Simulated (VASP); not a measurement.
Write the native input for VASP 6.6.1 that does the following.

* Task: single point
* Functional: PBE
* Potentials or basis: VASP PAW PBE potentials, release 64 (Eu, V_sv)
* Cutoff: 520 eV
* k mesh: 4 × 4 × 4
* Occupations: gaussian, width 0.1 eV
* Spin: collinear spin, antiferromagnetic start
* Starting moments: [-7.0, 7.0, 2.0, -2.0] μB
* Dipole correction: no
* Further INCAR settings: ALGO = Normal; EDIFF = 1e-06; NBANDS = 42

The structure of EuV lies in POSCAR:

```
EuV
1.0
    0.0000000000      3.6153533000      3.6153533000
    3.6153533000      0.0000000000      3.6153533000
    3.6153533000      3.6153533000      0.0000000000
Eu V
2 2
Direct
    0.0000000000      0.0000000000      0.0000000000
    0.2500000000      0.2500000000      0.2500000000
    0.5000000000      0.5000000000      0.5000000000
    0.7500000000      0.7500000000      0.7500000000
```

These files were run (other wordings do the same):

INCAR

```
SYSTEM = EuV
ALGO = Normal ; EDIFF = 1E-6
ENCUT = 520 ; GGA = PE
ISIF = 2 ; ISMEAR = 0
ISPIN = 2 ; LASPH = .TRUE.
LCHARG = .FALSE. ; LMAXMIX = 6
LORBIT = 11 ; LREAL = .FALSE.
LWAVE = .FALSE. ; MAGMOM = -7 7 2 -2
NBANDS = 42 ; NELM = 150
PREC = Accurate ; SIGMA = 0.1
```

KPOINTS

```
k-points
0
G
  4 4 4
  0 0 0
```

Potentials or basis: VASP PAW PBE potentials, release 64 (Eu, V_sv).

The run is started by

```sh
$ cat potpaw_PBE.64/Eu/POTCAR potpaw_PBE.64/V_sv/POTCAR > POTCAR
$ mpirun -np 1 vasp_std > vasp.out
```

Results of the run:

```yaml
Pressure: -0.2 GPa
Band_gap_on_the_k_mesh: zero (filled and empty bands overlap)
Net_moment: 0.00 μB per cell
Site_moments: Eu -6.55, +6.55; V +2.50, -2.50 μB
Valence_electrons_inside_the_program's_atomic_spheres: Eu 14.85; V 11.35
```

Caveat: the k points lie up to 0.38 Å⁻¹ apart; spin-orbit coupling is left out, which moves the levels of the heavy elements; without U or exact exchange the f levels are misplaced, which can close gaps and shift moments and volumes.

Wall time 6.1 min on 1 thread of Intel(R) Xeon(R) Platinum 8259CL CPU @ 2.50GHz (Skylake/Cascade Lake), on a shared host, peak memory 0.32 GiB.
